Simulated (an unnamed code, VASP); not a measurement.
**PbO: VASP beside the unnamed code**

Contents of POSCAR:

```
PbO
1.0
    3.1793716484      0.0000000000      0.0000000000
    0.0000000000      3.1793716484      0.0000000000
    0.0000000000      0.0000000000      3.1793716484
Pb O
1 1
Direct
    0.0000000000      0.0000000000      0.0000000000
    0.5000000000      0.5000000000      0.5000000000
```

The input INCAR.step1:

```
PREC = Accurate
ENCUT = 520
EDIFF = 1E-5
ISMEAR = 0
SIGMA = 0.01
LREAL = F
LASPH = T
NELM = 80
ALGO = Normal
ISIF = 2
LWAVE = T
LCHARG = F
GGA = PE
NBANDS = 17
```

INCAR.step2

```
PREC = Accurate
ENCUT = 520
EDIFF = 1E-6
ISMEAR = 0
SIGMA = 0.01
LREAL = F
LASPH = T
NELM = 80
ALGO = Normal
ISIF = 2
LWAVE = F
LCHARG = F
GGA = PE
LHFCALC = T
AEXX = 1.0
PRECFOCK = Normal
ISTART = 1
NBANDS = 17
ALDAC = 1.0
AGGAC = 1.0
```

Contents of KPOINTS:

```
regular mesh
0
Gamma
  4 4 4
```

Input for the unnamed code:

```yaml
crystal:
  lattice:
    - [3.1793716484, 0.0, 0.0]
    - [0.0, 3.1793716484, 0.0]
    - [0.0, 0.0, 3.1793716484]
  atoms:
    - { symbol: Pb, position: [0.0, 0.0, 0.0] }
    - { symbol: O, position: [0.5, 0.5, 0.5] }
kpoints:
  mp_grid: { grid: [4, 4, 4] }
hamiltonian:
  xc: { exchange: pbe, correlation: pbe, exx: { coeff: 1.0 } }
scf:
  occupations: { method: fixed }
  n_extra_bands: 4
output:
  forces: true
  stress: true
  eigenvalues: true
```

Alike in both runs: task single point; functional PBE-based global hybrid with a share of 1.0 of exact exchange; k mesh 4 × 4 × 4; no spin polarisation.

|  | VASP | unnamed code |
| --- | --- | --- |
| version | VASP 6.6.1 | unnamed code |
| potentials or method | VASP PAW PBE potentials, release 64 (Pb_d, O) | plane waves |
| plane-wave cutoff (eV) | 520 | 420 |
| occupations | gaussian, width 0.01 eV | fixed |
| valence electrons in the cell | 20 | 20 |

The unnamed code gave:

- gap on the k mesh at the Fermi level (eV): 4.90
- pressure (GPa): -10.1

Task: What did VASP give for the same quantities?

Result: gap on the k mesh at the Fermi level (eV): 5.12; pressure (GPa): -10.8.

VASP's potentials were made for PBE, not for PBE-based global hybrid. The unnamed code's warnings: doubtful frontier gap, stress exchange threshold loose, stress scf threshold loose.

The k mesh is coarse, so the values compare programs but aren't converged. Spin-orbit coupling is off throughout.

How long it took:

|  | VASP | unnamed code |
| --- | --- | --- |
| wall time | not given | 9.5 s |
| run on | 1 core | 4 threads |
| processor | Intel Xeon 6975P-C (Granite Rapids) | Arm Neoverse V1 |
| launch command | `mpirun -np 1 vasp_std > vasp.out` | `dft run input.yaml --threads 4 --pin off --max-ram 3686MiB --backend cpu --events-out ev --progress --plain --runs-dir out` |

Each run was timed once on a host shared with other jobs, which can slow it. A time includes anything else that the run computed. The unnamed code was a development build.
